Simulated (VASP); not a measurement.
# PbS (P-6m2) in VASP: a series of runs

Runs on PbS. Level: LDA. Tasks: single point.

Everything below comes from runs of VASP 6.6.1. Logs are shortened: lines on timing, memory, paths and dates and some standing lists are left out, and cuts for length are marked.

**1. The cell of the first run**

The structure is hexagonal, space group P-6m2 (No. 187). Conventional cell: a = 4.090 Å, b = 4.090 Å, c = 3.788 Å, α = 90.00°, β = 90.00°, γ = 120.00°. Pb (site symmetry -6m2) has 6 S at 3.03 Å and 8 Pb at 3.79 to 4.09 Å within 4.1 Å. Within 4.1 Å of S (site symmetry -6m2) lie 6 Pb at 3.03 Å and 8 S at 3.79 to 4.09 Å.

**2. Single point, LDA**

Input file INCAR:

```
ALGO     = Normal         # electronic algorithm
EDIFF    = 1E-6           # SCF threshold, eV
ENCUT    = 500            # plane-wave cutoff, eV
GGA      = CA             # functional
GGA_COMPAT= F            
ISIF     = 2              # what is computed and relaxed
ISMEAR   = -1             # smearing method
LASPH    = T              # aspherical terms in the spheres
LCHARG   = F              # write CHGCAR
LREAL    = F              # projectors in reciprocal space
LWAVE    = F              # write WAVECAR
NBANDS   = 17             # bands
NELM     = 120            # most SCF steps
PREC     = Accurate       # precision mode
SIGMA    = 0.1            # smearing width, eV
```

Input file KPOINTS:

```
k-points
0
Gamma
  6 6 6
```

Input file POSCAR:

```
PbS
1.0
    4.0896976900      0.0000000000      0.0000000000
   -2.0448488400      3.5417820900      0.0000000000
    0.0000000000      0.0000000000      3.7881670000
Pb S
1 1
Direct
    0.0000000000      0.0000000000      0.0000000000
    0.6666666667      0.3333333333      0.5000000000
```

Potentials or basis: VASP PAW LDA potentials, release 64 (Pb_d, S).

Command:

```bash
$ cat potpaw_LDA.64/Pb_d/POTCAR potpaw_LDA.64/S/POTCAR > POTCAR
$ mpirun -np 1 vasp_std > vasp.out
```

OUTCAR:

```text
EDIFF = 1E-6
   ENCUT = 500
   GGA = CA
   ISIF = 2
   ISMEAR = -1
   LASPH = T
   LREAL = F
   NELM = 120
   PREC = Accurate

 ion  position               nearest neighbor table
   1  0.000  0.000  0.000-   2 3.03   2 3.03   2 3.03   2 3.03   2 3.03   2 3.03
   2  0.667  0.333  0.500-   1 3.03   1 3.03   1 3.03   1 3.03   1 3.03   1 3.03

  LATTYP: Found a hexagonal cell.
 ALAT       =     4.0896976900
 C/A-ratio  =     0.9262706653

  Lattice vectors:

 A1 = (   4.0896976900,   0.0000000000,   0.0000000000)
 A2 = (  -2.0448488400,   3.5417820900,   0.0000000000)
 A3 = (   0.0000000000,   0.0000000000,   3.7881670000)

Analysis of symmetry for initial positions (statically):
=====================================================================
 Subroutine PRICEL returns:
 Original cell was already a primitive cell.

 Routine SETGRP: Setting up the symmetry group for a
 hexagonal supercell.

 Subroutine GETGRP returns: Found 12 space group operations
 (whereof 12 operations were pure point group operations)
 out of a pool of 24 trial point group operations.

The static configuration has the point symmetry D_3h.

Analysis of symmetry for dynamics (positions and initial velocities):
=====================================================================
 Subroutine PRICEL returns:
 Original cell was already a primitive cell.

 Routine SETGRP: Setting up the symmetry group for a
 hexagonal supercell.

 Subroutine GETGRP returns: Found 12 space group operations
 (whereof 12 operations were pure point group operations)
 out of a pool of 24 trial point group operations.

The dynamic configuration has the point symmetry D_3h.

 Subroutine INISYM returns: Found 12 space group operations
 (whereof 12 operations are pure point group operations),
 and found     1 'primitive' translations

----------------------------------------------------------------------------------------

                                     Primitive cell

  volume of cell :      54.8709

  direct lattice vectors                    reciprocal lattice vectors
     4.089697690  0.000000000  0.000000000     0.244516851  0.141171869  0.000000000
    -2.044848840  3.541782090  0.000000000     0.000000000  0.282343740  0.000000000
     0.000000000  0.000000000  3.788167000     0.000000000  0.000000000  0.263979914

  length of vectors
     4.089697690  4.089697685  3.788167000     0.282343739  0.282343740  0.263979914

  position of ions in fractional coordinates (direct lattice)
     0.000000000  0.000000000  0.000000000
     0.666666667  0.333333333  0.500000000

  ion indices of the primitive-cell ions
   primitive index   ion index
                 1           1
                 2           2

----------------------------------------------------------------------------------------

 KPOINTS: k-points

Automatic generation of k-mesh.
 Grid dimensions read from file:
 generate k-points for:    6    6    6

 Generating k-lattice:

  Cartesian coordinates                     Fractional coordinates (reciprocal lattice)
     0.040752808  0.023528645  0.000000000     0.166666667  0.000000000  0.000000000
     0.000000000  0.047057290  0.000000000     0.000000000  0.166666667  0.000000000
     0.000000000  0.000000000  0.043996652     0.000000000  0.000000000  0.166666667

  Length of vectors
     0.047057290  0.047057290  0.043996652

  Shift w.r.t. Gamma in fractional coordinates (k-lattice)
     0.000000000  0.000000000  0.000000000

 Subroutine IBZKPT returns following result:
 ===========================================

 Found     28 irreducible k-points:

 Following reciprocal coordinates:
            Coordinates               Weight
  0.000000  0.000000  0.000000      1.000000
  0.166667  0.000000  0.000000      6.000000
  0.333333  0.000000  0.000000      6.000000
  0.500000  0.000000  0.000000      3.000000
  0.166667  0.166667  0.000000      6.000000
  0.333333  0.166667  0.000000     12.000000
[... 16 lines left out ...]
  0.166667  0.000000  0.500000      6.000000
  0.333333  0.000000  0.500000      6.000000
 [... further k-points ...]
   k-points           NKPTS =     28   k-points in BZ     NKDIM =     28   number of bands    NBANDS=     17
   number of dos      NEDOS =    301   number of ions     NIONS =      2
   total plane-waves  NPLWV =  25200
   dimension x,y,z NGX =    30 NGY =   30 NGZ =   28
   dimension x,y,z NGXF=    60 NGYF=   60 NGZF=   56
   ions per type =               1   1
   NGX,Y,Z   is equivalent  to a cutoff of  12.19, 12.19, 12.29 a.u.
   NGXF,Y,Z  is equivalent  to a cutoff of  24.39, 24.39, 24.58 a.u.
 SYSTEM =  unknown system
   PREC   = accura    normal or accurate (medium, high low for compatibility)
   ISTART =      0    job   : 0-new  1-cont  2-samecut
   ICHARG =      2    charge: 1-file 2-atom 10-const
   ISPIN  =      1    spin polarized calculation?
   LNONCOLLINEAR =      F non collinear calculations
   LSORBIT =      F    spin-orbit coupling
   LASPH  =      T    aspherical Exc in radial PAW
   ENCUT  =  500.0 eV  36.75 Ry    6.06 a.u.   7.46  7.46  6.91*2*pi/ulx,y,z
   NELM   =    120;   NELMIN=  2; NELMDL= -5     # of ELM steps
   EDIFF  = 0.1E-05   stopping-criterion for ELM
   LREAL  =      F    real-space projection
   EDIFFG = 0.1E-04   stopping-criterion for IOM
   NSW    =      0    number of steps for IOM
   IBRION =     -1    ionic relax: 0-MD 1-quasi-New 2-CG
   NFREE  =      0    steps in history (QN), initial steepest desc. (CG)
   ISIF   =      2    stress and relaxation
   ISYM   =      2    0-nonsym 1-usesym 2-fastsym
   POTIM  = 0.5000    time-step for ionic-motion
   TEBEG  =    0.0;   TEEND  =   0.0 temperature during run
   PSTRESS=    0.0 pullay stress
   NELECT =      20.0000    total number of electrons
   NUPDOWN=      -1.0000    fix difference up-down
   EMIN   =  10.00;   EMAX   =-10.00  energy-range for DOS
   EFERMI =   0.00;   METHOD = LEGACY
   ISMEAR =    -1;   SIGMA  =   0.10  broadening in eV -4-tet -1-fermi 0-gaus
   EFERMI_NEDOS =   21; number of points for ismear=-14 and -15
   IALGO  =     38    algorithm
   IMIX   =      4    mixing-type and parameters
     AMIX     =   0.40;   BMIX     =  1.00
     AMIX_MAG =   1.60;   BMIX_MAG =  1.00
  volume/ion in A,a.u.               =      27.44       185.14
  Fermi-wavevector in a.u.,A,eV,Ry     =   1.169421  2.209885 18.606576  1.367545
  Thomas-Fermi vector in A             =   2.305894
   LORBIT       =      0    0 simple, 1 ext, 2 COOP (PROOUT), +10 PAW based schemes
   GGA     = CA    functional components
   LHFCALC =     F    Hartree Fock is set to
   AEXX    =    0.0000 exact exchange contribution
   IVDW    =     0    specifies the selected vdW correction
   LEPSILON=     F    determine dielectric tensor
   LRPA    =     F    only Hartree local field effects (RPA)
 non-spin polarized calculation
  energy-cutoff  :      500.00
  volume of cell :       54.87
 maximum number of plane-waves:      1409
 NGX is ok and might be reduce to    30

 number of electron      19.9999998 magnetization

 Free energy of the ion-electron system (eV)
  ---------------------------------------------------
  ext. energy  EPLUGINS =         0.00000000
  ---------------------------------------------------
  free energy    TOTEN  =        -9.68892522 eV

  energy without entropy =       -9.68547751  energy(sigma->0) =       -9.68720136

 E-fermi :   4.9688     XC(G=0):  -9.7915

 val. band max:        4.4856267542   @ k =   0.3333   0.3333   0.5000
 cond. band min:       4.9712980843   @ k =   0.0000   0.0000   0.5000
 fundamental gap:      0.4856713301
 Fermi energy:         4.9687792717

 k-point     1 :       0.0000    0.0000    0.0000
  band No.  band energies     occupation
      1     -11.8887      2.00000
      2     -11.8621      2.00000
      3     -11.8621      2.00000
      4     -11.7671      2.00000
      5     -11.7671      2.00000
      6      -8.1794      2.00000
[... 9 lines left out ...]
     16      15.9063      0.00000
     17      15.9080      0.00000

 k-point     2 :       0.1667    0.0000    0.0000
  band No.  band energies     occupation
      1     -11.8830      2.00000
      2     -11.8668      2.00000
      3     -11.8459      2.00000
      4     -11.7755      2.00000
      5     -11.7689      2.00000
      6      -7.9628      2.00000
[... 9 lines left out ...]
     16      14.8774      0.00000
     17      15.5310      0.00000

 k-point     3 :       0.3333    0.0000    0.0000
  band No.  band energies     occupation
      1     -11.8920      2.00000
      2     -11.8562      2.00000
      3     -11.8133      2.00000
      4     -11.7920      2.00000
      5     -11.7725      2.00000
      6      -7.4222      2.00000
[... 9 lines left out ...]
     16      15.6228      0.00000
     17      16.0226      0.00000

 k-point     4 :       0.5000    0.0000    0.0000
  band No.  band energies     occupation
      1     -11.8999      2.00000
      2     -11.8476      2.00000
      3     -11.8002      2.00000
      4     -11.7969      2.00000
      5     -11.7743      2.00000
      6      -7.0543      2.00000
[... 9 lines left out ...]
     16      15.9517      0.00000
     17      16.0227      0.00000
[... 343 lines left out ...]
      1     -11.8533      2.00000
      2     -11.8533      2.00000
      3     -11.8139      2.00000
      4     -11.8139      2.00000
      5     -11.7669      2.00000
      6      -7.0360      2.00000
[... 9 lines left out ...]
     16      13.6167      0.00000
     17      13.6167      0.00000

 k-point    23 :       0.1667    0.0000    0.5000
  band No.  band energies     occupation
      1     -11.8566      2.00000
      2     -11.8382      2.00000
      3     -11.8370      2.00000
      4     -11.8170      2.00000
      5     -11.7565      2.00000
      6      -6.8888      2.00000
[... 9 lines left out ...]
     16      13.7214      0.00000
     17      14.7399      0.00000

 k-point    24 :       0.3333    0.0000    0.5000
  band No.  band energies     occupation
      1     -11.8811      2.00000
      2     -11.8652      2.00000
      3     -11.8232      2.00000
      4     -11.8077      2.00000
      5     -11.7338      2.00000
      6      -6.5712      2.00000
[... 9 lines left out ...]
     16      15.4482      0.00000
     17      17.1347      0.00000

 [... further k-points ...]
[... 5 lines left out ...]
  --------------------------------------------------------------------------------------
  -------------------------------------------------------------------------------------
  Total       -1.4958828     -1.4958828     -1.6238341     -0.0000000      0.0000000      0.0000000
  in kB      -43.6783262    -43.6783261    -47.4143817     -0.0000001      0.0000000      0.0000000
  external PRESSURE =     -44.9236780 kB  Pullay stress =       0.0000000 kB

 VOLUME and BASIS-vectors are now :
 -----------------------------------------------------------------------------
  energy-cutoff  :      500.00
  volume of cell :       54.87
      direct lattice vectors                 reciprocal lattice vectors
     4.089697690  0.000000000  0.000000000     0.244516851  0.141171869  0.000000000
    -2.044848840  3.541782090  0.000000000     0.000000000  0.282343740  0.000000000
     0.000000000  0.000000000  3.788167000     0.000000000  0.000000000  0.263979914

 POSITION                                       TOTAL-FORCE (eV/Angst)
 -----------------------------------------------------------------------------------
      0.00000      0.00000      0.00000         0.000000      0.000000      0.000000
      2.04485      1.18059      1.89408        -0.000000      0.000000      0.000000
 -----------------------------------------------------------------------------------
    total drift:                               -0.000000      0.000000      0.000000

  FREE ENERGIE OF THE ION-ELECTRON SYSTEM (eV)
  ---------------------------------------------------
  free  energy   TOTEN  =        -9.6889252178 eV

  energy  without entropy=       -9.6854775063  energy(sigma->0) =       -9.68720136
```

It took 30 s on 1 thread of Intel Xeon Platinum 8259CL at 2.50GHz (Skylake/Cascade Lake), shared host; peak memory 0.15 GiB.

Results:

| Quantity | Value |
| --- | --- |
| Free energy | -9.6889 eV |
| Pressure | -4.5 GPa |
| Band gap on the k mesh | zero (bands 10 and 11 overlap by 0.60 eV) |

Caveat: the cell stands under tension; semilocal functionals underestimate gaps, and a narrow one can read as zero; spin-orbit coupling is left out, which moves the levels of the heavy elements.

(Part 1 of 2 ends here.)

The gap in the log of VASP goes by the Fermi energy; the results here count the filled bands.